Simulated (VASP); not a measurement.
Input of a VASP 6.6.1 run:

INCAR

```
SYSTEM = CdI2
PREC = Accurate ; ENCUT = 500
EDIFF = 1E-6 ; ISMEAR = -1
SIGMA = 0.01 ; LREAL = .False.
LASPH = .True. ; NELM = 120
ALGO = Normal ; ISIF = 2
LWAVE = .False. ; LCHARG = .False.
GGA = PE ; NBANDS = 20
GGA_COMPAT = .False.
```

The input KPOINTS:

```
Automatic mesh
0
Gamma
  5 5 3
  0 0 0
```

Contents of POSCAR:

```
CdI2
1.0
    4.3408019128      0.0000000000      0.0000000000
   -2.1704009564      3.7592449199      0.0000000000
    0.0000000000      0.0000000000      7.0154477662
Cd I
1 2
Direct
    0.0000000000      0.0000000000      0.0000000000
    0.3333333333      0.6666666667      0.2492000000
    0.6666666667      0.3333333333      0.7508000000
```

Potentials or basis: VASP PAW PBE potentials, release 64 (Cd, I).

Launch:

```sh
$ cat potpaw_PBE.64/Cd/POTCAR potpaw_PBE.64/I/POTCAR > POTCAR
$ mpirun -np 1 vasp_std > vasp.out
```

Q: Estimate the largest force.

A: 0.205 eV/Å.

Q: What does it give for the band gap on the k mesh?

A: 2.29 eV (least direct gap 2.36 eV).

Q: Predict the pressure.

A: -0.2 GPa.

Forces on the atoms (eV/Å):
```
Cd   0.000  0.000  0.000
I    0.000  0.000 -0.205
I    0.000  0.000  0.205
```

Caveat: spin-orbit coupling is left out, which moves the levels of the heavy elements; this functional lacks dispersion, which binds layers or chains, so the pressure and a relaxed spacing across them are unreliable. A k mesh can miss the band edges.

The PBE single point behind this (3 atoms in its input) needed 19 s on one MPI rank of AMD EPYC 7R13 (Zen 3). The host was shared, so the time is rough.
